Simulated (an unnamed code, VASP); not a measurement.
# One calculation of In, two programs

```xyz
6
Lattice="3.3534 0.0000 0.0000 -1.6767 2.9041 0.0000 0.0000 0.0000 17.3053" Properties=species:S:1:pos:R:3 pbc="T T T"
In    1.6767    0.9680    5.8809
In    1.6767    0.9680   14.5336
In    1.6767    0.9680    2.7718
In    1.6767    0.9680   11.4244
In    1.6767    2.9041    0.0000
In    1.6767    2.9041    8.6527
```

Alike in both runs: task single point; functional PBE; k mesh 6 × 6 × 2; occupations gaussian, width 0.2 eV; no spin polarisation.

|  | VASP | unnamed code |
| --- | --- | --- |
| version | VASP 6.6.1 | unnamed code |
| potentials or method | VASP PAW PBE potentials, release 64 (In_d) | scalar-relativistic, plane waves, PAW |
| plane-wave cutoff (eV) | 520 | 420 |
| valence electrons in the cell | 78 | 78 |

```csv
,VASP,unnamed code,unnamed code less VASP
gap on the k mesh at the Fermi level (eV),none,none,-
pressure (GPa),-0.3,-0.2,+0.04
"traceless stress, the component that is largest in VASP (GPa)",-0.21,-0.21,-0.001
rms of the force components (eV/Å),0.029,0.029,-0.0001
```

Atom by atom the forces differ by 0.000 eV/Å (rms over components). A gap of «none» marks a metal or a gap that the smearing closes.

The k mesh is coarse, so the values compare programs but aren't converged.

Time and hardware:

|  | VASP | unnamed code |
| --- | --- | --- |
| wall time | not given | 3.9 s |
| run on | 1 core | 1 thread |
| processor | Intel Xeon 6975P-C (Granite Rapids) | Intel Xeon 6975P-C (Granite Rapids) |
| launch command | `mpirun -np 1 vasp_std > vasp.out` | `dft run input.yaml --threads 1 --pin off --max-ram 3072MiB --backend cpu --events-out ev --progress --plain --runs-dir out` |

Each time is that of a single run on a host shared with other jobs, which can slow it. A run may also have computed things that aren't shown. The unnamed code was a development build. These times show the scale of the cost.
